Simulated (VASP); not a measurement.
Crystal: CuO.

```xyz
4
Lattice="3.1755 0.0000 0.0000 0.0000 3.1755 0.0000 0.0000 0.0000 4.6495" Properties=species:S:1:pos:R:3 pbc="T T T"
Cu    0.0000    0.0000    0.0000
Cu    1.5877    1.5877    0.0000
O     1.5877    0.0000    1.2414
O     0.0000    1.5877    3.4081
```

Program: VASP 6.6.1. Alike in all runs: task single point; potentials or basis VASP PAW PBE potentials, release 64 (Cu_sv_GW, O); no spin polarisation; cell as given; k mesh 8 × 8 × 6; cutoff (eV) 820; smearing fermi-dirac 0.05 eV.

Order these runs on this cell by their pressure, lowest first.
A. level PBE+U; U Cu d U = 1.0 eV
B. level PBEsol+U; U Cu d U = 4.5 eV
C. level PBE+U; U Cu d U = 6.0 eV

B (7.2 GPa), C (13.6 GPa), A (15.8 GPa).

Caveats: U without spin polarisation on a metal has little footing; the stress differs along the axes, from -9 to 28 GPa (at least some runs); the stress differs along the axes, from -10 to 25 GPa (at least some runs); the stress differs along the axes, from -15 to 18 GPa (at least some runs); the PAW data sets were made with another functional, which shifts forces and pressure a little (at least some runs).

Wall times with 4 atoms in the input: PBE+U single point (2 runs), 2.4 to 4.6 min each; PBEsol+U single point, 3.8 min. They ran on one MPI rank of various AMD EPYC and Intel Xeon processors. Launch command: `mpirun -np 1 vasp_std > vasp.out`. The times give a sense of scale, and aren't a controlled comparison. The hosts were shared, so the times are rough.
